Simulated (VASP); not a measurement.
# Na3TeBr (Pm-3m) in VASP: elastic constants with PBE

Aim: the elastic constants of Na3TeBr with PBE.

Everything below comes from runs of VASP 6.6.1. Logs are shortened: lines on timing, memory, paths and dates and some standing lists are left out, and cuts for length are marked.

**1. The cell of the first run**

The structure is cubic, space group Pm-3m (No. 221). Conventional cell: a = 5.821 Å, b = 5.821 Å, c = 5.821 Å, α = 90.00°, β = 90.00°, γ = 90.00°. Within 5.4 Å of Br (site symmetry m-3m) lie 12 Na at 4.12 Å and 8 Te at 5.04 Å. Te (site symmetry m-3m) has 6 Na at 2.91 Å within 3.8 Å. Na (site symmetry 4/mmm) has 2 Te at 2.91 Å within 3.8 Å.

**2. Elastic constants, PBE**

Input file INCAR:

```
SYSTEM = Na3TeBr
PREC     = Accurate       ! precision mode
ENCUT    = 600            ! plane-wave cutoff, eV
EDIFF    = 1E-8           ! SCF threshold, eV
ISMEAR   = 0              ! smearing method
SIGMA    = 0.01           ! smearing width, eV
LREAL    = .FALSE.        ! projectors in reciprocal space
LASPH    = .TRUE.         ! aspherical terms in the spheres
NELM     = 60             ! most SCF steps
ALGO     = Normal         ! electronic algorithm
ISIF     = 3              ! what is computed and relaxed
LWAVE    = .FALSE.        ! write WAVECAR
LCHARG   = .TRUE.         ! write CHGCAR
GGA      = PE             ! functional
IBRION   = 6              ! ionic algorithm
NFREE    = 2            
POTIM    = 0.015          ! step
NSW      = 1              ! ionic steps
KPAR     = 4
```

Input file KPOINTS:

```
Automatic mesh
0
G
  6 6 6
  0 0 0
```

Input file POSCAR:

```
Na3TeBr
1.0
    5.8213000000      0.0000000000      0.0000000000
    0.0000000000      5.8213000000      0.0000000000
    0.0000000000      0.0000000000      5.8213000000
Br Te Na
1 1 3
Direct
    0.0000000000      0.0000000000      0.0000000000
    0.5000000000      0.5000000000      0.5000000000
    0.5000000000      0.5000000000      0.0000000000
    0.5000000000      0.0000000000      0.5000000000
    0.0000000000      0.5000000000      0.5000000000
```

Potentials or basis: VASP PAW PBE potentials, release 64 (Br, Te, Na_pv).

Run with:

```sh
> cat potpaw_PBE.64/Br/POTCAR potpaw_PBE.64/Te/POTCAR potpaw_PBE.64/Na_pv/POTCAR > POTCAR
> mpirun -np 4 vasp_std > vasp.out
```

OUTCAR:

```text
SYSTEM = Na3TeBr
   PREC = Accurate
   ENCUT = 600
   EDIFF = 1E-8
   ISMEAR = 0
   LREAL = .FALSE.
   LASPH = .TRUE.
   NELM = 60
   ISIF = 3
   GGA = PE
   IBRION = 6
   NFREE = 2
   POTIM = 0.015
   NSW = 1

 ion  position               nearest neighbor table
   1  0.000  0.000  0.000-
   2  0.500  0.500  0.500-   3 2.91   4 2.91   5 2.91   3 2.91   4 2.91   5 2.91
   3  0.500  0.500  0.000-   2 2.91   2 2.91
   4  0.500  0.000  0.500-   2 2.91   2 2.91
   5  0.000  0.500  0.500-   2 2.91   2 2.91

  LATTYP: Found a simple cubic cell.
 ALAT       =     5.8213000000

  Lattice vectors:

 A1 = (   5.8213000000,   0.0000000000,   0.0000000000)
 A2 = (   0.0000000000,   5.8213000000,   0.0000000000)
 A3 = (   0.0000000000,   0.0000000000,   5.8213000000)

Analysis of symmetry for initial positions (statically):
=====================================================================
 Subroutine PRICEL returns:
 Original cell was already a primitive cell.

 Routine SETGRP: Setting up the symmetry group for a
 simple cubic supercell.

 Subroutine GETGRP returns: Found 48 space group operations
 (whereof 48 operations were pure point group operations)
 out of a pool of 48 trial point group operations.

The static configuration has the point symmetry O_h .

Analysis of symmetry for dynamics (positions and initial velocities):
=====================================================================
 Subroutine PRICEL returns:
 Original cell was already a primitive cell.

 Routine SETGRP: Setting up the symmetry group for a
 simple cubic supercell.

 Subroutine GETGRP returns: Found 48 space group operations
 (whereof 48 operations were pure point group operations)
 out of a pool of 48 trial point group operations.

The dynamic configuration has the point symmetry O_h .
[... 939 lines left out ...]

 [... further k-points ...]

------------------------ aborting loop because EDIFF is reached ----------------------------------------

  FORCE on cell =-STRESS in cart. coord.  units (eV):
  Direction    XX          YY          ZZ          XY          YZ          ZX
  --------------------------------------------------------------------------------------
  -------------------------------------------------------------------------------------
  Total        0.0734279      0.0734279      0.0776303      0.0000000      0.0000000      0.0000000
  in kB        0.5963646      0.5963646      0.6304955      0.0000000      0.0000000      0.0000000
  external PRESSURE =       0.6077416 kB  Pullay stress =       0.0000000 kB
[... 20 lines left out ...]
  FREE ENERGIE OF THE ION-ELECTRON SYSTEM (eV)
  ---------------------------------------------------
  free  energy   TOTEN  =       -13.5401321917 eV

  energy  without entropy=      -13.5401321917  energy(sigma->0) =      -13.54013219

 INTERNAL STRAIN TENSORS FROM STRAINED CELLS
 ============================================

 INTERNAL STRAIN TENSOR FOR ION    1 for displacements in x,y,z  (eV/Angst):
          X           Y           Z          XY          YZ          ZX
  --------------------------------------------------------------------------------
  x     0.00000     0.00000     0.00000     0.00000     0.00000    -0.00000
  y     0.00000     0.00000     0.00000     0.00000     0.00000     0.00000
  z     0.00000     0.00000     0.00000     0.00000     0.00000     0.00000

 INTERNAL STRAIN TENSORS FROM DISPLACED ATOMS
 ============================================

 INTERNAL STRAIN TENSOR FOR ION    1 for displacements in x,y,z  (eV/Angst):
          X           Y           Z          XY          YZ          ZX
  --------------------------------------------------------------------------------
  x     0.00000     0.00000     0.00000     0.00000     0.00000     0.00000
  y     0.00000     0.00000     0.00000     0.00000     0.00000     0.00000
  z     0.00000     0.00000     0.00000     0.00000     0.00000     0.00000

 INTERNAL STRAIN TENSOR FOR ION    5 for displacements in x,y,z  (eV/Angst):
          X           Y           Z          XY          YZ          ZX
  --------------------------------------------------------------------------------
  x     0.00000     0.00000     0.00000     0.00000     0.00000     0.00000
  y     0.00000     0.00000     0.00000     0.00000     0.00000     0.00000
  z     0.00000     0.00000     0.00000     0.00000     0.00000     0.00000

 Eigenvectors and eigenvalues of the dynamical matrix
 ----------------------------------------------------

   1 f  =    7.744631 THz    48.660953 2PiTHz  258.333089 cm-1    32.029207 meV
             X         Y         Z           dx          dy          dz
      0.000000  0.000000  0.000000    -0.007707    0.000223   -0.003590
      2.910650  2.910650  2.910650    -0.325889    0.009418   -0.151782
      2.910650  2.910650  0.000000    -0.030131    0.000871    0.393303
      2.910650  0.000000  2.910650    -0.030131   -0.024405   -0.014033
      0.000000  2.910650  2.910650     0.844455    0.000871   -0.014033
[... 105 lines left out ...]
  15 f/i=    2.186238 THz    13.736542 2PiTHz   72.925066 cm-1     9.041552 meV
             X         Y         Z           dx          dy          dz
      0.000000  0.000000  0.000000     0.010273   -0.008964   -0.611944
      2.910650  2.910650  2.910650     0.000232   -0.000202   -0.013801
      2.910650  2.910650  0.000000    -0.009377    0.008182    0.028949
      2.910650  0.000000  2.910650    -0.009377    0.000424    0.558569
      0.000000  2.910650  2.910650    -0.000486    0.008182    0.558569

--------------------------------------------------------------------------------------------------------

 ELASTIC MODULI CONTR FROM IONIC RELAXATION (kBar)
 Direction    XX          YY          ZZ          XY          YZ          ZX
 --------------------------------------------------------------------------------
 XX           0.0000      0.0000      0.0000      0.0000      0.0000      0.0000
 YY           0.0000      0.0000      0.0000      0.0000      0.0000      0.0000
 ZZ           0.0000      0.0000      0.0000      0.0000      0.0000      0.0000
 XY           0.0000      0.0000      0.0000      0.0000      0.0000      0.0000
 YZ           0.0000      0.0000      0.0000      0.0000      0.0000      0.0000
 ZX           0.0000      0.0000      0.0000      0.0000      0.0000      0.0000
 --------------------------------------------------------------------------------

 TOTAL ELASTIC MODULI (kBar)
 Direction    XX          YY          ZZ          XY          YZ          ZX
 --------------------------------------------------------------------------------
 XX         342.6689     23.6902     23.6902      0.0000     -0.0000     -0.0000
 YY          23.6902    342.6689     23.6902      0.0000      0.0000     -0.0000
 ZZ          23.6902     23.6902    342.6689     -0.0000      0.0000      0.0000
 XY           0.0000      0.0000     -0.0000     25.4442      0.0000      0.0000
 YZ          -0.0000      0.0000      0.0000      0.0000     25.4442      0.0000
 ZX          -0.0000     -0.0000      0.0000      0.0000      0.0000     25.4442
 --------------------------------------------------------------------------------
```

It took 11 min on 4 MPI ranks of AMD EPYC 9R45 (Zen 5), shared host; peak memory 0.83 GiB.

Results:

```yaml
Elastic_constants_C11_C12_C44: 34, 2, 3 GPa
Voigt_bulk_modulus: 13 GPa
Highest_phonon_frequency_at_Γ_LO-TO_splitting_left_out: 258 cm⁻¹
Most_unstable_mode: 73i cm⁻¹
```

Phonon frequencies in cm⁻¹ (negative: imaginary):
```
              q point                                         frequencies
(0.000, 0.000, 0.000)  -73 -73 -73 -56 -56 -56 1 1 1 58 58 58 258 258 258
```

Elastic tensor in Voigt notation (GPa, in the Cartesian axes of the cell as first typed):
```
34  2  2  0  0  0
 2 34  2  0  0  0
 2  2 34  0  0  0
 0  0  0  3  0  0
 0  0  0  0  3  0
 0  0  0  0  0  3
```

Clamped-ion elastic tensor (GPa):
```
34  2  2  0  0  0
 2 34  2  0  0  0
 2  2 34  0  0  0
 0  0  0  3  0  0
 0  0  0  0  3  0
 0  0  0  0  0  3
```

Pressure term: the cell is under a pressure of 0.06 GPa, the mean of the first three numbers on OUTCAR's first "in kB" line. That line isn't among those quoted here. By convention, VASP's IBRION = 6 tables give the curvature of the energy in logarithmic strain, while the moduli and stability follow from the slopes of stress against strain. In a stressed cell the two differ by the pressure in the nine constants of the upper-left block (C11, C12, …, C33). So 0.06 GPa was added to those nine, and the others, such as C44, are unchanged. The table in the OUTCAR excerpt is as VASP printed it.

Caveat: some modes are imaginary; spin-orbit coupling is left out, which moves the levels of the heavy elements.
